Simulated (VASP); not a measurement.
Runs of VASP 6.6.1 on La2O3. The structure is trigonal, space group P-3m1 (No. 164). Conventional cell: a = 3.931 Å, b = 3.931 Å, c = 6.112 Å, α = 90.00°, β = 90.00°, γ = 120.00°. La (site symmetry 3m) has 7 O at 2.36 to 2.72 Å within 3.1 Å. O (site symmetry 3m) has 4 La at 2.36 to 2.44 Å and 6 O at 2.89 to 3.14 Å within 3.2 Å. Within 3.6 Å of O (site symmetry -3m) lie 6 La at 2.72 Å and 6 O at 3.14 Å. 

| cell | gap on the mesh (eV) | pressure (GPa) | largest force (eV/Å) |
| --- | --- | --- | --- |
| relaxed to 40 GPa | 3.73 | 39.7 | 0.04 |
| relaxed to 10 GPa | (a) | 10.4 | 0.05 |
| relaxed to 20 GPa | 3.82 | 20.2 | 0.04 |
| relaxed | 3.85 | 0.0 | 0.02 |
| relaxed to 30 GPa | (b) | 29.8 | 0.02 |

Alike in all rows: task relaxation of cell and atoms; level PBE; potentials or basis VASP PAW PBE potentials, release 64 (La, O); no spin polarisation; k mesh 6 × 6 × 4; cutoff (eV) 600; smearing gaussian 0.01 eV.

Q: Fill in the values left out.

A: (a) 3.87; (b) 3.76.

Caveats: spin-orbit coupling is left out, which moves the levels of the heavy elements; the cell is relaxed towards a set pressure, so the run minimises the enthalpy, not the energy (at least some runs); the relaxation stopped at a loose force limit of 0.05 eV/Å, so its end isn't a converged minimum (at least some runs).

A k mesh can miss the band edges, and the runs leave out spin-orbit coupling on La.

Time and hardware: 5 timed runs behind this (PBE cell relaxation; inputs of 5 atoms) took 3.3 to 16 min of wall time each (median 11 min), on one MPI rank of Intel Xeon Platinum 8259CL (Skylake/Cascade Lake). Launch command: `mpirun -np 1 vasp_std > vasp.out`. The hosts were shared with other jobs, which can slow a run.
